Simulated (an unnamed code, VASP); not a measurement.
# Sb: VASP beside the unnamed code

File INCAR:

```
ALGO = Normal ; EDIFF = 1E-6
EDIFFG = -0.005 ; ENCUT = 600
GGA = PE ; IBRION = 2
ISIF = 3 ; ISMEAR = -1
LASPH = T ; LCHARG = F
LREAL = F ; LWAVE = F
NELM = 100 ; NSW = 100
PREC = Accurate ; SIGMA = 0.05
```

Contents of KPOINTS:

```
k-points
0
Gamma
  13 13 7
```

File POSCAR:

```
Sb
1.0
    2.9118564607      0.0000000000      0.0000000000
   -1.4559282303      2.5217416671      0.0000000000
    0.0000000000      0.0000000000      4.7172074663
Sb
2
Direct
    0.3333333333      0.6666666667      0.2500000000
    0.6666666667      0.3333333333      0.7500000000
```

Input for the unnamed code:

```yaml
crystal:
  lattice:
    - [2.9118564607, 0.0, 0.0]
    - [-1.4559282303, 2.5217416671, 0.0]
    - [0.0, 0.0, 4.7172074663]
  atoms:
    - { symbol: Sb, position: [0.3333333333, 0.6666666667, 0.25] }
    - { symbol: Sb, position: [0.6666666667, 0.3333333333, 0.75] }
kpoints:
  mp_grid: { grid: [13, 13, 7] }
scf:
  occupations: { method: fermi_dirac, width: 0.05 }
hamiltonian:
  xc: pbe
  pseudopotentials: { kind: paw }
output:
  forces: true
  stress: true
relax:
  f_tol: 0.005
  max_steps: 80
  cell: {}
```

Alike in both runs: task relaxation of cell and atoms; functional PBE; k mesh 13 × 13 × 7; occupations fermi-dirac, width 0.05 eV; no spin polarisation.

```csv
,VASP,unnamed code
version,VASP 6.6.1,unnamed code
potentials or method,"VASP PAW PBE potentials, release 64 (Sb)","PAW with the unnamed code's default frozen-core files, scalar-relativistic"
plane-wave cutoff (eV),600,420
valence electrons in the cell,10,30
```

The unnamed code gave:

| Quantity | Value |
| --- | --- |
| relaxed volume (Å³/atom) | 27.44 |
| relaxed length of the cell vector where the two differ most in proportion (Å) | 5.304 |

Question: Estimate VASP's values.

Answer: Relaxed volume (Å³/atom): 27.36; relaxed length of the cell vector where the two differ most in proportion (Å): 5.296.

VASP's potentials hold 10 valence electrons a cell and the unnamed code's 30, so a difference there can come from the potentials and not from the codes.

Spin-orbit coupling is off throughout. Noted on VASP's run: the volume moved by over 15 %.
